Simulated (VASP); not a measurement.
Set up this calculation in VASP 6.6.1, as the native input.

```
Task                   : single point
Functional             : PBE
Dispersion             : D3(BJ)
Potentials or basis    : VASP PAW PBE potentials, release 64 (Cd, Te)
Cutoff                 : 400 eV
k mesh                 : 9 × 9 × 1
Occupations            : gaussian, width 0.02 eV
Spin                   : no spin polarisation
Dipole correction      : yes
Further INCAR settings : ALGO = Normal; EDIFF = 1e-06; NBANDS = 16; NELMDL = -8
```

The structure of CdTe lies in POSCAR:

```
CdTe
1.0
    4.5090000000      0.0000000000      0.0000000000
   -2.2545000000      3.9049085457      0.0000000000
    0.0000000000      0.0000000000     28.0000000000
Cd Te
1 1
Direct
    0.3333333333      0.6666666667      0.5025535714
    0.6666666667      0.3333333333      0.4974464286
```

One way to write it, as run:

INCAR

```
PREC = Accurate
ENCUT = 400
EDIFF = 1E-6
ISMEAR = 0
SIGMA = 0.02
LREAL = F
LASPH = T
NELM = 120
ALGO = Normal
ISIF = 2
LWAVE = F
LCHARG = F
LDIPOL = T
IDIPOL = 3
DIPOL = 0.5 0.5 0.500
GGA = PE
IVDW = 12
NBANDS = 16
GGA_COMPAT = F
NELMDL = -8
```

KPOINTS

```
regular mesh
0
Gamma
  9 9 1
```

Potentials or basis: VASP PAW PBE potentials, release 64 (Cd, Te).

Run with:

```console
$ cat potpaw_PBE.64/Cd/POTCAR potpaw_PBE.64/Te/POTCAR > POTCAR
$ mpirun -np 1 vasp_std > vasp.out
```

It gave:

* Largest force: 0.178 eV/Å
* Band gap on the k mesh: 1.48 eV
* Dispersion energy per atom: -0.167 eV

Caveat: spin-orbit coupling is left out, which moves the levels of the heavy elements.

It took 2.3 min on 1 thread of Intel Xeon 8481C (shared host), peak memory 0.42 GiB.
